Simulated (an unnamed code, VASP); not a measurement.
LiW: VASP beside the unnamed code

```
CELL_PARAMETERS angstrom
4.48099 0.00000 0.00000
-2.24050 3.88065 0.00000
0.00000 0.00000 2.93966
ATOMIC_POSITIONS crystal
Li 0.00000 0.00000 0.98696
Li 0.00000 0.00000 0.48696
W 0.33333 0.66667 0.26304
W 0.66667 0.33333 0.76304
```

Alike in both runs: task relaxation of cell and atoms; functional PBE; k mesh 12 × 12 × 16; occupations gaussian, width 0.1 eV; no spin polarisation.

```csv
,VASP,unnamed code
version,VASP 6.6.1,unnamed code
potentials or method,"VASP PAW PBE potentials, release 64 (Li_sv, W_sv), cutoff 600 eV","scalar-relativistic, plane waves, PAW"
valence electrons in the cell,34,34
```

|  | VASP | unnamed code | unnamed code less VASP |
| --- | --- | --- | --- |
| gap on the k mesh at the Fermi level, each at its own relaxed structure (eV) | none | none | - |
| relaxed volume (Å³/atom) | 12.75 | 12.77 | +0.016 |
| relaxed length of the cell vector where the two differ most in proportion (Å) | 2.909 | 2.915 | +0.0069 |

A gap of «none» marks a metal or a gap that the smearing closes.

Spin-orbit coupling is off throughout. Noted on VASP's run: the cutoff is under 1.25 times that of the potentials, so the pressure is a little rough.

Run times:

|  | VASP | unnamed code |
| --- | --- | --- |
| wall time | not given | 120 s |
| run on | 1 core | 1 thread |
| processor | AMD EPYC 9R45 (Zen 5) | Arm Neoverse V1 |
| launch command | `mpirun -np 1 vasp_std > vasp.out` | `dft run input.yaml --threads 1 --pin off --max-ram 2048MiB --backend cpu --events-out ev --progress --plain --runs-dir out` |

Each run was timed once on a host shared with other jobs, which can slow it. The unnamed code's time covers its whole relaxation, of 6 steps. The unnamed code was a development build. These times show the scale of the cost.
